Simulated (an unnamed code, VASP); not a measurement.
**One calculation of GaP, two programs**

```xyz
2
Lattice="0.0000 2.6957 2.6957 2.6957 0.0000 2.6957 2.6957 2.6957 0.0000" Properties=species:S:1:pos:R:3 pbc="T T T"
Ga    0.0000    0.0000    0.0000
P     4.0436    4.0436    4.0436
```

Alike in both runs: functional LDA; k mesh 8 × 8 × 8; occupations gaussian, width 0.02 eV; no spin polarisation.

The unnamed code relaxed the structure, and its values are those at the end. VASP's run is a single point on that final structure, the one shown.

```csv
,VASP,unnamed code
version,VASP 6.6.1,unnamed code
potentials or method,"VASP PAW LDA potentials, release 64 (Ga_d, P), cutoff 520 eV","scalar-relativistic, plane waves, PAW"
valence electrons in the cell,18,18
```

The unnamed code gave:

```
gap on the k mesh at the Fermi level (eV) : 1.43
least direct gap on the mesh (eV)         : 1.88
pressure (GPa)                            : 0.0
```

Which values does VASP return?

gap on the k mesh at the Fermi level (eV): 1.43; least direct gap on the mesh (eV): 1.91; pressure (GPa): 0.1.

LDA's correlation is that of Perdew and Zunger in VASP and of Perdew and Wang (1992) in the unnamed code.

Time and hardware:

|  | unnamed code | VASP |
| --- | --- | --- |
| wall time | 4.1 s | not given |
| run on | 4 threads | 1 core |
| processor | Intel Xeon Platinum 8488C (Sapphire Rapids) | AMD EPYC 7R13 |
| launch command | `dft run input.yaml --threads 4 --pin off --max-ram 10240MiB --backend cpu --events-out ev --progress --plain --runs-dir out` | `mpirun -np 1 vasp_std > vasp.out` |

Each run was timed once on a shared host, so it is rough. The unnamed code's time covers its whole relaxation, of 5 steps. The unnamed code was a development build. These times show the scale of the cost.
